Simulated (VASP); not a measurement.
# V (Fm-3m) in VASP: notebook

The runs below take V through single point, with PBE.

Program: VASP 6.6.1. These are calculated values, not measurements. Logs are shortened: lines on timing, memory, paths and dates and some standing lists are left out, and cuts for length are marked.

## 1. The cell of the first run

The structure is cubic, space group Fm-3m (No. 225). The conventional cell has a = 4.177 Å, b = 4.177 Å, c = 4.177 Å, α = 90.00°, β = 90.00°, γ = 90.00°. Within 3.9 Å of V (site symmetry m-3m) lie 12 V at 2.95 Å.

This isn't the form of V at room conditions, which is bcc.

## 2. Single point, PBE, collinear spin, ferromagnetic start (Nb replaced by V, lengths x 0.960, strained)

File INCAR:

```
ALGO = Normal ; EDIFF = 1E-6
ENCUT = 500 ; GGA = PE
GGA_COMPAT = F ; ISIF = 2
ISMEAR = 0 ; ISPIN = 2
LASPH = T ; LCHARG = F
LMAXMIX = 4 ; LORBIT = 11
LREAL = F ; LWAVE = F
MAGMOM = 2 ; NBANDS = 16
NELM = 200 ; PREC = Accurate
SIGMA = 0.1
```

File KPOINTS:

```
k-points
0
Gamma
  8 8 8
```

File POSCAR:

```
V
1.0
    0.0000000000      2.0885680970      2.0885680970
    2.0885680970      0.0000000000      2.0885680970
    2.0885680970      2.0885680970      0.0000000000
V
1
Direct
    0.0000000000      0.0000000000      0.0000000000
```

Potentials or basis: VASP PAW PBE potentials, release 64 (V_sv).

Started as:

```bash
$ cat potpaw_PBE.64/V_sv/POTCAR > POTCAR
$ mpirun -np 1 vasp_std > vasp.out
```

OUTCAR:

```text
EDIFF = 1E-6
   ENCUT = 500
   GGA = PE
   ISIF = 2
   ISMEAR = 0
   ISPIN = 2
   LASPH = T
   LORBIT = 11
   LREAL = F
   NELM = 200
   PREC = Accurate

 ion  position               nearest neighbor table
   1  0.000  0.000  0.000-

  LATTYP: Found a face centered cubic cell.
 ALAT       =     4.1771361940

  Lattice vectors:

 A1 = (   0.0000000000,   2.0885680970,   2.0885680970)
 A2 = (   2.0885680970,   0.0000000000,   2.0885680970)
 A3 = (   2.0885680970,   2.0885680970,   0.0000000000)

Analysis of symmetry for initial positions (statically):
=====================================================================
 Subroutine PRICEL returns:
 Original cell was already a primitive cell.

 Routine SETGRP: Setting up the symmetry group for a
 face centered cubic supercell.

 Subroutine GETGRP returns: Found 48 space group operations
 (whereof 48 operations were pure point group operations)
 out of a pool of 48 trial point group operations.

The static configuration has the point symmetry O_h .

Analysis of symmetry for dynamics (positions and initial velocities):
=====================================================================
 Subroutine PRICEL returns:
 Original cell was already a primitive cell.

 Routine SETGRP: Setting up the symmetry group for a
 face centered cubic supercell.

 Subroutine GETGRP returns: Found 48 space group operations
 (whereof 48 operations were pure point group operations)
 out of a pool of 48 trial point group operations.

The dynamic configuration has the point symmetry O_h .

Analysis of structural, dynamic, and magnetic symmetry:
=====================================================================
 Subroutine PRICEL returns:
 Original cell was already a primitive cell.

 Routine SETGRP: Setting up the symmetry group for a
 face centered cubic supercell.

 Subroutine GETGRP returns: Found 48 space group operations
 (whereof 48 operations were pure point group operations)
 out of a pool of 48 trial point group operations.

The overall configuration has the point symmetry O_h .

 Subroutine INISYM returns: Found 48 space group operations
 (whereof 48 operations are pure point group operations),
 and found     1 'primitive' translations

----------------------------------------------------------------------------------------

                                     Primitive cell

  volume of cell :      18.2212

  direct lattice vectors                    reciprocal lattice vectors
     0.000000000  2.088568097  2.088568097    -0.239398467  0.239398467  0.239398467
     2.088568097  0.000000000  2.088568097     0.239398467 -0.239398467  0.239398467
     2.088568097  2.088568097  0.000000000     0.239398467  0.239398467 -0.239398467

  length of vectors
     2.953681329  2.953681329  2.953681329     0.414650308  0.414650308  0.414650308

  position of ions in fractional coordinates (direct lattice)
     0.000000000  0.000000000  0.000000000

  ion indices of the primitive-cell ions
   primitive index   ion index
                 1           1

----------------------------------------------------------------------------------------

 KPOINTS: k-points

Automatic generation of k-mesh.
 Grid dimensions read from file:
 generate k-points for:    8    8    8

 Generating k-lattice:

  Cartesian coordinates                     Fractional coordinates (reciprocal lattice)
    -0.029924808  0.029924808  0.029924808     0.125000000  0.000000000  0.000000000
     0.029924808 -0.029924808  0.029924808     0.000000000  0.125000000  0.000000000
     0.029924808  0.029924808 -0.029924808     0.000000000  0.000000000  0.125000000

  Length of vectors
     0.051831288  0.051831288  0.051831288

  Shift w.r.t. Gamma in fractional coordinates (k-lattice)
     0.000000000  0.000000000  0.000000000

 Subroutine IBZKPT returns following result:
 ===========================================

 Found     29 irreducible k-points:

 Following reciprocal coordinates:
            Coordinates               Weight
  0.000000  0.000000  0.000000      1.000000
  0.125000  0.000000  0.000000      8.000000
  0.250000  0.000000  0.000000      8.000000
  0.375000  0.000000  0.000000      8.000000
  0.500000  0.000000  0.000000      4.000000
  0.125000  0.125000  0.000000      6.000000
[... 16 lines left out ...]
  0.500000  0.250000  0.125000     48.000000
 -0.375000  0.250000  0.125000     24.000000
 [... further k-points ...]
   k-points           NKPTS =     29   k-points in BZ     NKDIM =     29   number of bands    NBANDS=     16
   number of dos      NEDOS =    301   number of ions     NIONS =      1
   total plane-waves  NPLWV =  13824
   dimension x,y,z NGX =    24 NGY =   24 NGZ =   24
   dimension x,y,z NGXF=    48 NGYF=   48 NGZF=   48
   ions per type =               1
   NGX,Y,Z   is equivalent  to a cutoff of  13.51, 13.51, 13.51 a.u.
   NGXF,Y,Z  is equivalent  to a cutoff of  27.02, 27.02, 27.02 a.u.
 SYSTEM =  unknown system
   PREC   = accura    normal or accurate (medium, high low for compatibility)
   ISTART =      0    job   : 0-new  1-cont  2-samecut
   ICHARG =      2    charge: 1-file 2-atom 10-const
   ISPIN  =      2    spin polarized calculation?
   LNONCOLLINEAR =      F non collinear calculations
   LSORBIT =      F    spin-orbit coupling
   LASPH  =      T    aspherical Exc in radial PAW
   ENCUT  =  500.0 eV  36.75 Ry    6.06 a.u.   5.39  5.39  5.39*2*pi/ulx,y,z
   NELM   =    200;   NELMIN=  2; NELMDL= -5     # of ELM steps
   EDIFF  = 0.1E-05   stopping-criterion for ELM
   LREAL  =      F    real-space projection
   EDIFFG = 0.1E-04   stopping-criterion for IOM
   NSW    =      0    number of steps for IOM
   IBRION =     -1    ionic relax: 0-MD 1-quasi-New 2-CG
   NFREE  =      0    steps in history (QN), initial steepest desc. (CG)
   ISIF   =      2    stress and relaxation
   ISYM   =      2    0-nonsym 1-usesym 2-fastsym
   POTIM  = 0.5000    time-step for ionic-motion
   TEBEG  =    0.0;   TEEND  =   0.0 temperature during run
   PSTRESS=    0.0 pullay stress
   NELECT =      13.0000    total number of electrons
   NUPDOWN=      -1.0000    fix difference up-down
   EMIN   =  10.00;   EMAX   =-10.00  energy-range for DOS
   EFERMI =   0.00;   METHOD = LEGACY
   ISMEAR =     0;   SIGMA  =   0.10  broadening in eV -4-tet -1-fermi 0-gaus
   EFERMI_NEDOS =   21; number of points for ismear=-14 and -15
   IALGO  =     38    algorithm
   IMIX   =      4    mixing-type and parameters
     AMIX     =   0.40;   BMIX     =  1.00
     AMIX_MAG =   1.60;   BMIX_MAG =  1.00
  volume/ion in A,a.u.               =      18.22       122.96
  Fermi-wavevector in a.u.,A,eV,Ry     =   1.462842  2.764370 29.115184  2.139906
  Thomas-Fermi vector in A             =   2.579007
   LORBIT       =     11    0 simple, 1 ext, 2 COOP (PROOUT), +10 PAW based schemes
   GGA     = PE    functional components
   LHFCALC =     F    Hartree Fock is set to
   AEXX    =    0.0000 exact exchange contribution
   IVDW    =     0    specifies the selected vdW correction
   LEPSILON=     F    determine dielectric tensor
   LRPA    =     F    only Hartree local field effects (RPA)
 spin polarized calculation
 Gauss-broadening in eV      SIGMA  =   0.10
  energy-cutoff  :      500.00
  volume of cell :       18.22
 maximum number of plane-waves:       477
 NGX is ok and might be reduce to    24

 number of electron      12.9999994 magnetization       0.1224666

 Free energy of the ion-electron system (eV)
  ---------------------------------------------------
  ext. energy  EPLUGINS =         0.00000000
  ---------------------------------------------------
  free energy    TOTEN  =        -8.28706328 eV

  energy without entropy =       -8.27327362  energy(sigma->0) =       -8.28016845

 E-fermi :   6.6121     XC(G=0): -11.3566

 val. band max:        6.6109409592   @ k =   0.3750   0.2500   0.1250
 cond. band min:       6.6145140259   @ k =   0.3750   0.1250   0.0000
 fundamental gap:      0.0035730667
 Fermi energy:         6.6120951857

 spin component 1

 k-point     1 :       0.0000    0.0000    0.0000
  band No.  band energies     occupation
      1     -57.8175      1.00000
      2     -31.4294      1.00000
      3     -31.4294      1.00000
      4     -31.4294      1.00000
      5       0.5910      1.00000
      6       6.7036      0.09788
[... 8 lines left out ...]
     15      29.7210      0.00000
     16      29.7210      0.00000

 k-point     2 :       0.1250    0.0000    0.0000
  band No.  band energies     occupation
      1     -57.8100      1.00000
      2     -31.4777      1.00000
      3     -31.4360      1.00000
      4     -31.4360      1.00000
      5       1.0429      1.00000
      6       6.5159      0.91311
[... 8 lines left out ...]
     15      29.3119      0.00000
     16      29.9704      0.00000

 k-point     3 :       0.2500    0.0000    0.0000
  band No.  band energies     occupation
      1     -57.7918      1.00000
      2     -31.5932      1.00000
      3     -31.4518      1.00000
      4     -31.4518      1.00000
      5       2.2582      1.00000
      6       6.1838      1.00000
[... 8 lines left out ...]
     15      29.1188      0.00000
     16      29.1188      0.00000

 k-point     4 :       0.3750    0.0000    0.0000
  band No.  band energies     occupation
      1     -57.7735      1.00000
      2     -31.7069      1.00000
      3     -31.4675      1.00000
      4     -31.4675      1.00000
      5       3.5882      1.00000
      6       6.3418      0.99993
[... 8 lines left out ...]
     15      27.8677      0.00000
     16      27.8677      0.00000
[... 324 lines left out ...]
 k-point    22 :       0.3750    0.2500    0.1250
  band No.  band energies     occupation
      1     -57.7782      1.00000
      2     -31.6213      1.00000
      3     -31.5112      1.00000
      4     -31.4719      1.00000
      5       3.2215      1.00000
      6       5.7485      1.00000
[... 8 lines left out ...]
     15      28.2112      0.00000
     16      30.4275      0.00000

 k-point    23 :       0.5000    0.2500    0.1250
  band No.  band energies     occupation
      1     -57.7635      1.00000
      2     -31.6826      1.00000
      3     -31.5469      1.00000
      4     -31.4907      1.00000
      5       4.4209      1.00000
      6       5.6788      1.00000
[... 8 lines left out ...]
     15      28.3557      0.00000
     16      32.0121      0.00000

 k-point    24 :      -0.3750    0.2500    0.1250
  band No.  band energies     occupation
      1     -57.7575      1.00000
      2     -31.7090      1.00000
      3     -31.5582      1.00000
      4     -31.5010      1.00000
      5       4.8582      1.00000
      6       5.6164      1.00000
[... 8 lines left out ...]
     15      28.6224      0.00000
     16      32.9468      0.00000

 [... further k-points ...]

 spin component 2

 k-point     1 :       0.0000    0.0000    0.0000
  band No.  band energies     occupation
      1     -57.7160      1.00000
      2     -31.3286      1.00000
      3     -31.3286      1.00000
      4     -31.3286      1.00000
      5       0.6422      1.00000
      6       6.7957      0.00471
[... 8 lines left out ...]
     15      29.7898      0.00000
     16      29.7898      0.00000

 k-point     2 :       0.1250    0.0000    0.0000
  band No.  band energies     occupation
      1     -57.7085      1.00000
      2     -31.3771      1.00000
      3     -31.3352      1.00000
      4     -31.3352      1.00000
      5       1.0942      1.00000
      6       6.6063      0.53263
[... 8 lines left out ...]
     15      29.3542      0.00000
     16      30.0323      0.00000

 k-point     3 :       0.2500    0.0000    0.0000
  band No.  band energies     occupation
      1     -57.6903      1.00000
      2     -31.4927      1.00000
      3     -31.3511      1.00000
      4     -31.3511      1.00000
      5       2.3109      1.00000
      6       6.2682      1.00000
[... 8 lines left out ...]
     15      29.1765      0.00000
     16      29.1765      0.00000

 k-point     4 :       0.3750    0.0000    0.0000
  band No.  band energies     occupation
      1     -57.6719      1.00000
      2     -31.6067      1.00000
      3     -31.3668      1.00000
      4     -31.3668      1.00000
      5       3.6517      1.00000
      6       6.4069      0.99814
[... 8 lines left out ...]
     15      27.9246      0.00000
     16      27.9246      0.00000
[... 324 lines left out ...]
 k-point    22 :       0.3750    0.2500    0.1250
  band No.  band energies     occupation
      1     -57.6766      1.00000
      2     -31.5209      1.00000
      3     -31.4105      1.00000
      4     -31.3712      1.00000
      5       3.2751      1.00000
      6       5.8343      1.00000
[... 8 lines left out ...]
     15      28.2723      0.00000
     16      30.4813      0.00000

 k-point    23 :       0.5000    0.2500    0.1250
  band No.  band energies     occupation
      1     -57.6619      1.00000
      2     -31.5823      1.00000
      3     -31.4463      1.00000
      4     -31.3900      1.00000
      5       4.4841      1.00000
      6       5.7577      1.00000
[... 8 lines left out ...]
     15      28.4117      0.00000
     16      32.0671      0.00000

 k-point    24 :      -0.3750    0.2500    0.1250
  band No.  band energies     occupation
      1     -57.6559      1.00000
      2     -31.6088      1.00000
      3     -31.4576      1.00000
      4     -31.4003      1.00000
      5       4.9352      1.00000
      6       5.6885      1.00000
[... 8 lines left out ...]
     15      28.6810      0.00000
     16      33.0020      0.00000

 [... further k-points ...]

------------------------ aborting loop because EDIFF is reached ----------------------------------------

  FORCE on cell =-STRESS in cart. coord.  units (eV):
  Direction    XX          YY          ZZ          XY          YZ          ZX
  --------------------------------------------------------------------------------------
  -------------------------------------------------------------------------------------
  Total       -3.1238037     -3.1238037     -3.1238037      0.0000000      0.0000000     -0.0000000
  in kB     -274.6745392   -274.6745392   -274.6745392      0.0000000      0.0000000     -0.0000000
  external PRESSURE =    -274.6745392 kB  Pullay stress =       0.0000000 kB

 VOLUME and BASIS-vectors are now :
 -----------------------------------------------------------------------------
  energy-cutoff  :      500.00
  volume of cell :       18.22
      direct lattice vectors                 reciprocal lattice vectors
     0.000000000  2.088568097  2.088568097    -0.239398467  0.239398467  0.239398467
     2.088568097  0.000000000  2.088568097     0.239398467 -0.239398467  0.239398467
     2.088568097  2.088568097  0.000000000     0.239398467  0.239398467 -0.239398467

 POSITION                                       TOTAL-FORCE (eV/Angst)
 -----------------------------------------------------------------------------------
      0.00000      0.00000      0.00000        -0.000000      0.000000      0.000000
 -----------------------------------------------------------------------------------
    total drift:                               -0.000000     -0.000000      0.000000

  FREE ENERGIE OF THE ION-ELECTRON SYSTEM (eV)
  ---------------------------------------------------
  free  energy   TOTEN  =        -8.2870632790 eV

  energy  without entropy=       -8.2732736238  energy(sigma->0) =       -8.28016845

 total charge

# of ion       s       p       d       tot
------------------------------------------
    1        2.274   6.145   2.829  11.248

 magnetization (x)

# of ion       s       p       d       tot
------------------------------------------
    1        0.001   0.003   0.099   0.103
```

Run time: 25 s. Hardware: 1 thread of AMD EPYC 7R13 (Zen 3), shared host; peak memory 0.12 GiB.

Results:

```yaml
Free_energy: -8.2871 eV
Pressure: -27.5 GPa
Net_moment: 0.12 μB per cell
Site_moments: V +0.10 μB
Valence_electrons_inside_the_program's_atomic_spheres: V 11.25
```

Caveat: the cell differs from its parent crystal (Nb replaced by V, lengths x 0.960, strained); the cell stands under tension; a moment this small can come from the mesh or the smearing.

## 3. Single point, PBE (Nb replaced by V, lengths x 0.960, strained)

File INCAR:

```
ALGO = Normal ; EDIFF = 1E-6
ENCUT = 500 ; GGA = PE
GGA_COMPAT = False ; ISIF = 2
ISMEAR = 0 ; LASPH = True
LCHARG = False ; LREAL = False
LWAVE = False ; NBANDS = 12
NELM = 120 ; PREC = Accurate
SIGMA = 0.1
```

File KPOINTS:

```
k-points
0
Gamma
  18 18 18
```

POSCAR is that of step 2.

Potentials or basis: VASP PAW PBE potentials, release 64 (V_sv).

Started as:

```bash
$ cat potpaw_PBE.64/V_sv/POTCAR > POTCAR
$ mpirun -np 1 vasp_std > vasp.out
```

It took 34 s on 1 thread of AMD EPYC 7R13 (Zen 3), shared host; peak memory 0.13 GiB.

Results (log left out):

```
Free energy            : -8.2893 eV
Pressure               : -27.7 GPa
Band gap on the k mesh : zero (an odd number of electrons rules out a gap without spin polarisation)
```

Levels at points of the mesh, in eV from the Fermi level:
```csv
k point,band 4,band 5,band 6,band 7,band 8,band 9
"(0.00, 0.00, 0.00)",-37.97,-5.99,0.15,0.15,0.15,1.34
"(0.50, 0.00, 0.00)",-38.02,-2.55,0.09,0.09,0.39,2.11
"(0.50, 0.50, 0.00)",-38.09,-2.40,-1.76,2.11,2.31,2.31
```

Caveat: the cell differs from its parent crystal (Nb replaced by V, lengths x 0.960, strained); the cell stands under tension.
